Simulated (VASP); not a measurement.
Here is a VASP 6.6.1 calculation.

File INCAR:

```
PREC = Accurate ; ENCUT = 500
EDIFF = 1E-6 ; ISMEAR = 0
SIGMA = 0.15 ; LREAL = False
LASPH = True ; NELM = 120
ALGO = Normal ; ISIF = 2
LWAVE = False ; LCHARG = True
GGA = PE ; IVDW = 12
LELF = True ; LVHAR = True
NBANDS = 18 ; GGA_COMPAT = False
```

Contents of KPOINTS:

```
regular mesh
0
Gamma
  12 12 8
```

POSCAR

```
PtSe2
1.0
    3.6759774598      0.0000000000      0.0000000000
   -1.8379887299      3.1834898639      0.0000000000
    0.0000000000      0.0000000000      5.0757896765
Pt Se
1 2
Direct
    0.0000000000      0.0000000000      0.0000000000
    0.3333333333      0.6666666667      0.2026831210
    0.6666666667      0.3333333333      0.7973168790
```

Potentials or basis: VASP PAW PBE potentials, release 64 (Pt, Se).

The run is started by

```sh
$ cat potpaw_PBE.64/Pt/POTCAR potpaw_PBE.64/Se/POTCAR > POTCAR
$ mpirun -np 1 vasp_std > vasp.out
```

Task: Estimate the dispersion energy per atom.

Result: -0.483 eV.

Task: What does it give for the band gap on the k mesh?

Result: 0.31 eV.

Stress tensor (GPa, compression positive):
```
33.64  0.00  0.00
 0.00 33.64  0.00
 0.00  0.00 22.35
```

Caveat: the stress differs along the axes, from 22 to 34 GPa; spin-orbit coupling is left out, which moves the levels of the heavy elements; forces of over 1 eV/Å act on the atoms, so gaps and moduli don't describe the material at rest. A k mesh can miss the band edges.

Time and hardware: the PBE+D3(BJ) single point behind this (3 atoms in its input) took 3.5 min on one MPI rank of Intel Xeon 8481C. The host was shared, so the time is rough.
